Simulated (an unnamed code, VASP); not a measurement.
# BeMo2: VASP beside the unnamed code

Contents of POSCAR:

```
BeMo2
1.0
    0.0000000000      2.9752300000      2.9752300000
    2.9752300000      0.0000000000      2.9752300000
    2.9752300000      2.9752300000      0.0000000000
Be Mo
1 2
Direct
    0.0000000000      0.0000000000      0.0000000000
    0.2500000000      0.2500000000      0.2500000000
    0.7500000000      0.7500000000      0.7500000000
```

The input INCAR.step1:

```
  PREC = Accurate
  ENCUT = 660
  ISMEAR = 0
  SIGMA = 0.0471
  LREAL = False
  LASPH = True
  NELM = 120
  NBANDS = 22
  GGA = PE
  ALGO = Normal
  EDIFF = 1E-5
  LWAVE = True
  LCHARG = False
  GGA_COMPAT = False
```

The input INCAR.step2:

```
  PREC = Accurate
  ENCUT = 660
  EDIFF = 1E-6
  ISMEAR = 0
  SIGMA = 0.0471
  LREAL = False
  LASPH = True
  NELM = 120
  ALGO = Normal
  ISIF = 2
  LWAVE = False
  LCHARG = False
  METAGGA = R2SCAN
  LMIXTAU = True
  NBANDS = 22
  ISTART = 1
  GGA_COMPAT = False
```

File KPOINTS:

```
regular mesh
0
Gamma
  10 10 10
```

Input for the unnamed code:

```yaml
crystal:
  lattice:
    - [0.0, 2.97523, 2.97523]
    - [2.97523, 0.0, 2.97523]
    - [2.97523, 2.97523, 0.0]
  atoms:
    - { symbol: Be, position: [0.0, 0.0, 0.0] }
    - { symbol: Mo, position: [0.25, 0.25, 0.25] }
    - { symbol: Mo, position: [0.75, 0.75, 0.75] }
  symmetry: { tolerance: 0.0003 }
kpoints:
  mp_grid: { grid: [10, 10, 10], shift: [0, 0, 0] }
  band_path:
    path:
      - [0.0, 0.0, 0.0]
      - [0.5, 0.0, 0.5]
      - [0.625, 0.25, 0.625]
      - [0.375, 0.375, 0.75]
      - [0.0, 0.0, 0.0]
      - [0.5, 0.5, 0.5]
      - [0.5, 0.25, 0.75]
      - [0.5, 0.0, 0.5]
    npoints: 8
magnetization:
  spin_polarized: false
scf:
  occupations: { method: gaussian, width: 0.0471 }
  lower_state_search: "off"
  max_iter: 200
hamiltonian:
  pseudopotentials: { kind: paw }
  xc: r2scan
basis:
  ecutwfc: 500
  fft_grid_basis: typed
output:
  forces: true
  stress: true
  eigenvalues: true
  bader: true
  populations: true
  elf: true
  write_potential: true
  volumetric_format: npy
  dos:
    e_range: [-12, 8]
    de: 0.05
    projected: { site_lists: { Be: [Be], Mo: [Mo] } }
checkpoint:
  read: saved_state
```

Alike in both runs: task single point; functional r2SCAN; k mesh 10 × 10 × 10; occupations gaussian, width 0.0471 eV; no spin polarisation.

|  | VASP | unnamed code |
| --- | --- | --- |
| version | VASP 6.6.1 | unnamed code |
| potentials or method | VASP PAW PBE potentials, release 64 (Be, Mo_sv), cutoff 660 eV | PAW plane waves |
| valence electrons in the cell | 30 | 30 |

```tsv
	VASP	unnamed code	unnamed code less VASP
pressure (GPa)	-25.9	-26.1	-0.24
```

VASP's potentials were made for PBE, not for r2SCAN. The functional is the same, so the differences come from potentials, cutoffs and numerics.
